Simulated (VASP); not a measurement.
# Al18SiH4: single point with LDA

The system is Al18SiH4, a slab with vacuum.

```xyz
23
Lattice="12.1500 0.0000 0.0000 0.0000 5.7276 0.0000 0.0000 0.0000 17.8638" Properties=species:S:1:pos:R:3 pbc="T T T"
Al    0.0000    0.0000    1.0000
Al    4.0500    0.0000    1.0000
Al    8.1000    0.0000    1.0000
Al    0.0000    2.8638    1.0000
Al    4.0500    2.8638    1.0000
Al    8.1000    2.8638    1.0000
Al    2.0220    1.4315    2.7268
Al    6.0842    1.4314    2.7343
Al   10.1207    1.4323    2.7291
Al    2.0193    4.2960    2.7394
Al    6.0847    4.2963    2.7363
Al   10.1211    4.2955    2.7303
Al   -0.0174   -0.0029    4.2954
Al    4.0532    0.0024    4.2721
Al    8.1166   -0.0016    4.3256
Al   -0.0151    2.8655    4.2957
Al    4.0537    2.8614    4.2731
Al    8.1125    2.8629    4.3191
Si    9.3421    0.9841    7.9629
H    10.3526    1.9701    7.4646
H     8.0010    1.3333    7.3946
H     9.7233   -0.3887    7.5012
H     9.2841    1.0215    9.4545
```

```
Program                : VASP 6.6.1
Task                   : single point
Functional             : LDA
Potentials or basis    : VASP PAW LDA potentials, release 64 (Al, Si, H)
Cutoff                 : 400 eV
k mesh                 : 1 × 2 × 1
Occupations            : fermi-dirac, width 0.05 eV
Spin                   : no spin polarisation
Dipole correction      : no
Further INCAR settings : ALGO = Normal; EDIFF = 1e-06; NBANDS = 48; NELMDL = -8
```

- Largest force: 0.409 eV/Å
- Band gap on the k mesh: zero (bands 31 and 32 overlap by 0.92 eV)

Forces on the atoms (eV/Å):
```
Al   0.023 -0.033  0.391
Al  -0.008 -0.004  0.371
Al  -0.017 -0.035  0.408
Al   0.023  0.033  0.390
Al  -0.008  0.004  0.372
Al  -0.016  0.034  0.407
Al  -0.012  0.001 -0.099
Al   0.015  0.001 -0.093
Al  -0.003  0.003 -0.110
Al  -0.014 -0.002 -0.109
Al   0.019 -0.001 -0.109
Al  -0.004 -0.004 -0.122
Al   0.005 -0.016 -0.249
Al   0.000  0.005 -0.264
Al  -0.005 -0.034 -0.259
Al   0.005  0.015 -0.247
Al  -0.001 -0.005 -0.267
Al  -0.004  0.031 -0.254
Si   0.014 -0.002 -0.169
H   -0.017 -0.012  0.000
H    0.009 -0.001  0.003
H   -0.009  0.024  0.001
H    0.005 -0.002  0.010
```

Levels at points of the mesh, in eV from the Fermi level:
```
           k point  band 30  band 31  band 32  band 33  band 34  band 35
(0.00, 0.00, 0.00)    -0.32    -0.22    -0.20    -0.10    -0.08     0.98
(0.00, 0.50, 0.00)    -0.01     0.72     0.72     1.26     1.26     2.00
```

Run time: 7.6 min on 1 thread of Intel Xeon 8481C, with other jobs on the host, peak memory 0.61 GiB.

Caveat: the k points lie up to 0.55 Å⁻¹ apart, too coarse for converged energies and pressures of a metal; there is no dipole correction, which matters where the two faces differ.
